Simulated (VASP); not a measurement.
A run of VASP 6.6.1 is set up as follows.

File INCAR:

```
PREC     = Accurate       # precision mode
ENCUT    = 600            # plane-wave cutoff, eV
EDIFF    = 1E-6           # SCF threshold, eV
ISMEAR   = 0              # smearing method
SIGMA    = 0.1            # smearing width, eV
LREAL    = False          # projectors in reciprocal space
LASPH    = True           # aspherical terms in the spheres
NELM     = 60             # most SCF steps
ALGO     = Normal         # electronic algorithm
ISIF     = 3              # what is computed and relaxed
LWAVE    = False          # write WAVECAR
LCHARG   = False          # write CHGCAR
GGA      = PS             # functional
IBRION   = 2              # ionic algorithm
NSW      = 80             # ionic steps
EDIFFG   = -0.01          # ionic threshold
```

File KPOINTS:

```
Automatic mesh
0
Gamma
  1 1 2
```

File POSCAR:

```
Zr2N
1.0
    5.4130027300      0.0000000000      0.0000000000
    0.0000000000      5.4130027300      0.0000000000
    0.0000000000      0.0000000000      3.3077891900
Zr N
4 2
Direct
    0.2961254600      0.2961254600      0.0000000000
    0.7038745400      0.7038745400      0.0000000000
    0.7961254600      0.2038745400      0.5000000000
    0.2038745400      0.7961254600      0.5000000000
    0.0000000000      0.0000000000      0.0000000000
    0.5000000000      0.5000000000      0.5000000000
```

Potentials or basis: VASP PAW PBE potentials, release 64 (Zr_sv, N).

Run with:

```bash
$ cat potpaw_PBE.64/Zr_sv/POTCAR potpaw_PBE.64/N/POTCAR > POTCAR
$ mpirun -np 1 vasp_std > vasp.out
```

Task: Estimate the relaxed volume.

Result: 16.52 Å³/atom.

Task: What does it give for the space group after relaxing (to 0.1 Å)?

Result: P4_2/mnm (No. 136).

Task: Predict the relaxed cell.

Result: a = 5.597 Å, b = 5.597 Å, c = 3.164 Å, α = 90.00°, β = 90.00°, γ = 90.00°.

Task: What does it give for the band gap on the k mesh?

Result: Zero (bands 29 and 30 overlap by 2.07 eV).

Final structure:
```
Zr N
1.0
     5.59712    0.00000    0.00000
     0.00000    5.59712    0.00000
     0.00000    0.00000    3.16360
Zr N
4 2
Direct
  0.31592 0.31592 0.00000
  0.68408 0.68408 0.00000
  0.81592 0.18408 0.50000
  0.18408 0.81592 0.50000
  0.00000 0.00000 0.00000
  0.50000 0.50000 0.50000
```

Caveat: the k points lie up to 1.12 Å⁻¹ apart in the final cell, too coarse for converged energies and pressures of a metal; the PAW data sets were made with another functional, which shifts forces and pressure a little.

The PBEsol cell relaxation behind this (6 atoms in its input) took 1.7 min of wall time on one MPI rank of AMD EPYC 9R45 (Zen 5). The host was shared with other jobs.
